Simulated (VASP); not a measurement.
MnO, 2 atoms in the cell. Symmetry: Fm-3m, No. 225, cubic system. The conventional cell has a = 4.448 Å, b = 4.448 Å, c = 4.448 Å, α = 90.00°, β = 90.00°, γ = 90.00°. Mn (site symmetry m-3m) has 6 O at 2.22 Å within 2.9 Å. O (site symmetry m-3m) has 6 Mn at 2.22 Å within 2.9 Å. 

* Program: VASP 6.6.1
* Task: relaxation of cell and atoms
* Functional: PBE
* Potentials or basis: VASP PAW PBE potentials, release 64 (Mn_pv, O)
* Cutoff: 600 eV
* k mesh: 22 × 22 × 22
* Occupations: gaussian, width 0.1 eV
* Spin: collinear spin, ferromagnetic start
* Starting moments: [4.47, 0.26] μB
* Dipole correction: no
* Further INCAR settings: ALGO = Normal; EDIFF = 1e-07; IBRION = 2; EDIFFG = -0.01; NSW = 100; ISIF = 3

Potentials or basis: VASP PAW PBE potentials, release 64 (Mn_pv, O).

Run with:

```console
$ cat potpaw_PBE.64/Mn_pv/POTCAR potpaw_PBE.64/O/POTCAR > POTCAR
$ mpirun -np 1 vasp_std > vasp.out
```

Hardware: 1 thread of Oxide Virtual Turin-like Processor, with other jobs on the host.

Problem. How long does it take, and how much memory?

Solution. Run time: 14 min on 1 thread of Oxide Virtual Turin-like Processor (shared host), peak memory 0.3 GiB. Counts: scf iterations 24, k points 328, ion steps 2.
